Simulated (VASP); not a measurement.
Al5Ga2N8 (a cell with a defect): single point with PBEsol

Al5Ga2N8 (a cell with a defect):

```
Al Ga N
1.0
    -4.40699    4.40699    0.00000
     0.00000    4.40699   -4.40699
    -4.40699    0.00000   -4.40699
Al Ga N
5 2 8
Direct
  0.48185 0.00226 0.01603
  0.12623 0.48180 0.41075
  0.01240 0.99874 0.49171
  0.51823 0.97964 0.52277
  0.97651 0.50635 0.97512
  0.52235 0.48417 0.52062
  0.97391 0.03614 0.97941
  0.64088 0.10263 0.64761
  0.07134 0.65556 0.10187
  0.68550 0.61839 0.59125
  0.11205 0.13799 0.12006
  0.14075 0.62346 0.60382
  0.60147 0.11525 0.15444
  0.61152 0.62988 0.13972
  0.15000 0.12773 0.59982
```

```
Program                : VASP 6.6.1
Task                   : single point
Functional             : PBEsol
Potentials or basis    : VASP PAW PBE potentials, release 64 (Al, Ga_d, N)
Cutoff                 : 520 eV
k mesh                 : 4 × 4 × 4
Occupations            : gaussian, width 0.05 eV
Spin                   : no spin polarisation
Dipole correction      : no
Further INCAR settings : LREAL = Auto; ALGO = Normal; EDIFF = 1e-06; NBANDS = 54
```

```json
{
  "Pressure": "-1.1 GPa",
  "Largest force": "2.315 eV/Å",
  "Band gap on the k mesh": "zero (an odd number of electrons rules out a gap without spin polarisation)"
}
```

Forces in eV/Å, atoms in the order of the input:
```
Al   0.052  0.109  0.145
Al   0.128 -1.690 -1.577
Al  -0.027 -0.051 -0.025
Al   0.117  0.103  0.105
Al  -0.199  0.162  0.027
Ga   0.166  0.128  0.133
Ga  -0.189 -0.018  0.131
N    0.170  0.098  0.052
N    0.509  0.128  0.184
N    0.099  0.719  0.670
N   -0.067  0.014  0.025
N   -0.280  0.178 -0.367
N   -0.128 -0.023  0.348
N   -0.143  0.451  0.013
N   -0.207 -0.307  0.135
```

Stress tensor (GPa, compression positive):
```
 0.06  0.13 -0.20
 0.13 -1.69 -1.66
-0.20 -1.66 -1.61
```

Levels at points of the mesh, in eV from the Fermi level:
```csv
k point,band 38,band 39,band 40,band 41,band 42,band 43,band 44,band 45
"(0.00, 0.00, 0.00)",-0.73,-0.57,0.23,0.27,0.39,2.99,3.40,3.63
"(0.50, 0.00, 0.00)",-1.11,-0.90,-0.79,0.20,0.30,5.00,5.19,5.41
"(0.00, 0.50, 0.00)",-0.92,-0.86,-0.66,0.17,0.33,4.69,5.09,5.39
"(0.00, 0.00, 0.50)",-0.78,-0.72,-0.55,0.17,0.27,4.67,5.03,5.41
"(0.50, 0.50, 0.50)",-1.02,-0.84,-0.74,0.11,0.34,4.75,4.99,5.38
"(0.50, 0.50, 0.00)",-1.24,-1.08,-0.83,0.03,0.13,5.07,5.48,6.02
"(0.00, 0.50, 0.50)",-1.19,-0.96,-0.65,-0.04,0.23,5.06,5.34,5.89
"(0.50, 0.00, 0.50)",-1.21,-1.10,-0.77,-0.04,0.29,4.97,5.46,5.75
```

Run time: 24 min on 1 thread of Intel(R) Xeon(R) 6975P-C (Granite Rapids), on a shared host, peak memory 0.43 GiB.

Caveat: the PAW data sets were made with another functional, which shifts forces and pressure a little; an odd number of electrons without spin polarisation forces a metal; a magnetic or distorted state may lie lower.
